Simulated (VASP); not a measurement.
# BAs in VASP: a series of runs, part 2 of 2

VASP 6.6.1. Earlier steps stand in the parts before.

## 3. Single point, PBE+D3(BJ)

File INCAR:

```
SYSTEM = BAs
  PREC = Accurate
  ENCUT = 420
  EDIFF = 1E-6
  ISMEAR = 0
  SIGMA = 0.05
  LREAL = .False.
  LASPH = .True.
  NELM = 120
  ALGO = Normal
  ISIF = 2
  LWAVE = .False.
  LCHARG = .True.
  LDIPOL = .True.
  IDIPOL = 3
  DIPOL = 0.5 0.5 0.359
  GGA = PE
  IVDW = 12
  LELF = .True.
  LVHAR = .True.
  LVACPOTAV = .True.
  NBANDS = 16
  GGA_COMPAT = .False.
  NELMDL = -8
```

File KPOINTS:

```
Automatic mesh
0
Gamma
  9 9 1
  0 0 0
```

File POSCAR:

```
BAs
1.0
    3.3752582386      0.0000000000      0.0000000000
   -1.6876291193      2.9230593790      0.0000000000
    0.0000000000      0.0000000000     17.5000000000
B As
2 2
Direct
    0.3333333333      0.6666666667      0.2571428571
    0.6666666667      1.3333333333      0.4617142857
    0.6666666667      0.3333333333      0.2571428571
    1.0000000000      1.0000000000      0.4617142857
```

Potentials or basis: VASP PAW PBE potentials, release 64 (B, As).

Command:

```sh
$ cat potpaw_PBE.64/B/POTCAR potpaw_PBE.64/As/POTCAR > POTCAR
$ mpirun -np 1 vasp_std > vasp.out
```

OUTCAR:

```text
SYSTEM = BAs
   PREC = Accurate
   ENCUT = 420
   EDIFF = 1E-6
   ISMEAR = 0
   LREAL = .False.
   LASPH = .True.
   NELM = 120
   ISIF = 2
   GGA = PE
   IVDW = 12
   NELMDL = -8
 IVDW          = 12

 ion  position               nearest neighbor table
   1  0.333  0.667  0.257-   3 1.95   3 1.95   3 1.95
   2  0.667  0.333  0.462-   4 1.95   4 1.95   4 1.95
   3  0.667  0.333  0.257-   1 1.95   1 1.95   1 1.95
   4  0.000  0.000  0.462-   2 1.95   2 1.95   2 1.95

  LATTYP: Found a hexagonal cell.
 ALAT       =     3.3752582386
 C/A-ratio  =     5.1847884704

  Lattice vectors:

 A1 = (   3.3752582386,   0.0000000000,   0.0000000000)
 A2 = (  -1.6876291193,   2.9230593790,   0.0000000000)
 A3 = (   0.0000000000,   0.0000000000,  17.5000000000)

Analysis of symmetry for initial positions (statically):
=====================================================================
 Subroutine PRICEL returns:
 Original cell was already a primitive cell.

 Routine SETGRP: Setting up the symmetry group for a
 hexagonal supercell.

 Subroutine GETGRP returns: Found  6 space group operations
 (whereof  6 operations were pure point group operations)
[... 164 lines left out ...]
 fundamental gap:      0.6016101046
 Fermi energy:        -1.3120506183

 k-point     1 :       0.0000    0.0000    0.0000
  band No.  band energies     occupation
      1     -15.5753      2.00000
      2     -15.2687      2.00000
      3      -6.2339      2.00000
      4      -4.7411      2.00000
      5      -3.1626      2.00000
      6      -3.1626      2.00000
[... 205 lines left out ...]
      3      -9.5555      2.00000
      4      -9.4041      2.00000
      5      -7.6669      2.00000
      6      -7.4975      2.00000
[... 8 lines left out ...]
     15       7.0015      0.00000
     16       7.0799      0.00000

------------------------ aborting loop because EDIFF is reached ----------------------------------------

 Edisp (eV)   -0.75716

 E8    (eV) :    -0.3117

  FORCE on cell =-STRESS in cart. coord.  units (eV):
  Direction    XX          YY          ZZ          XY          YZ          ZX
  --------------------------------------------------------------------------------------
  -------------------------------------------------------------------------------------
  Total       0.15715     0.15715     0.09284     0.00000     0.00000    -0.00000
  in kB       1.45827     1.45827     0.86155     0.00000     0.00000    -0.00000
  external pressure =        1.26 kB  Pullay stress =        0.00 kB

 VOLUME and BASIS-vectors are now :
 -----------------------------------------------------------------------------
  energy-cutoff  :      420.00
  volume of cell :      172.66
      direct lattice vectors                 reciprocal lattice vectors
     3.375258239  0.000000000  0.000000000     0.296273627  0.171053658  0.000000000
    -1.687629119  2.923059379  0.000000000     0.000000000  0.342107316  0.000000000
     0.000000000  0.000000000 17.500000000     0.000000000  0.000000000  0.057142857

 POSITION                                       TOTAL-FORCE (eV/Angst)
 -----------------------------------------------------------------------------------
     -0.00000      1.94871      4.50000         0.000000     -0.000000     -0.073572
      1.68763      0.97435      8.08000        -0.000000      0.000000     -0.027064
      1.68763      0.97435      4.50000        -0.000000      0.000000      0.041710
      0.00000      0.00000      8.08000         0.000000      0.000000      0.058926
 -----------------------------------------------------------------------------------
    total drift:                                0.000001     -0.000001      0.000264

  FREE ENERGIE OF THE ION-ELECTRON SYSTEM (eV)
  ---------------------------------------------------
  free  energy   TOTEN  =       -21.9961202168 eV

  energy  without entropy=      -21.9961202168  energy(sigma->0) =      -21.99612022

 vacuum level on the upper side and lower side of the slab         3.472         3.290
```

OSZICAR:

```text
N       E                     dE             d eps       ncg     rms          rms(c)
DAV:   1     0.705322367841E+02    0.70532E+02   -0.47668E+03   384   0.629E+02
DAV:   2    -0.159612371494E+02   -0.86493E+02   -0.77874E+02   544   0.131E+02
DAV:   3    -0.224739523953E+02   -0.65127E+01   -0.64483E+01   528   0.414E+01
[... 15 lines left out ...]
DAV:  19    -0.212388445658E+02   -0.11579E-03   -0.62790E-06   496   0.147E-02    0.337E-03
DAV:  20    -0.212389340109E+02   -0.89445E-04   -0.77293E-06   480   0.108E-02    0.891E-03
DAV:  21    -0.212389518186E+02   -0.17808E-04   -0.83162E-07   496   0.506E-03    0.148E-03
DAV:  22    -0.212389636661E+02   -0.11847E-04   -0.95821E-07   448   0.348E-03    0.511E-04
DAV:  23    -0.212389645246E+02   -0.85854E-06   -0.34780E-08   440   0.106E-03
   1 F= -.21996120E+02 E0= -.21996120E+02  d E =-.276340E-12
```

Wall time 41 s (1 thread of Intel Xeon 8481C, shared host); peak memory 0.25 GiB.

Results:

- Free energy: -21.9961 eV
- Largest force: 0.074 eV/Å
- Band gap on the k mesh: 0.60 eV
- Dispersion energy per atom: -0.189 eV

Forces on the atoms (eV/Å):
```
B    0.000  0.000 -0.074
B    0.000  0.000 -0.027
As   0.000  0.000  0.042
As   0.000  0.000  0.059
```

Levels at points of the mesh, in eV from the valence-band top:
| k point | band 4 | band 5 | band 6 | band 7 | band 8 | band 9 | band 10 | band 11 | band 12 | band 13 |
| --- | --- | --- | --- | --- | --- | --- | --- | --- | --- | --- |
| (0.00, 0.00, 0.00) | -3.20 | -1.62 | -1.62 | -1.45 | -1.45 | 3.65 | 3.76 | 3.98 | 4.46 | 4.72 |

Caveat: semilocal functionals underestimate gaps, and a narrow one can read as zero.
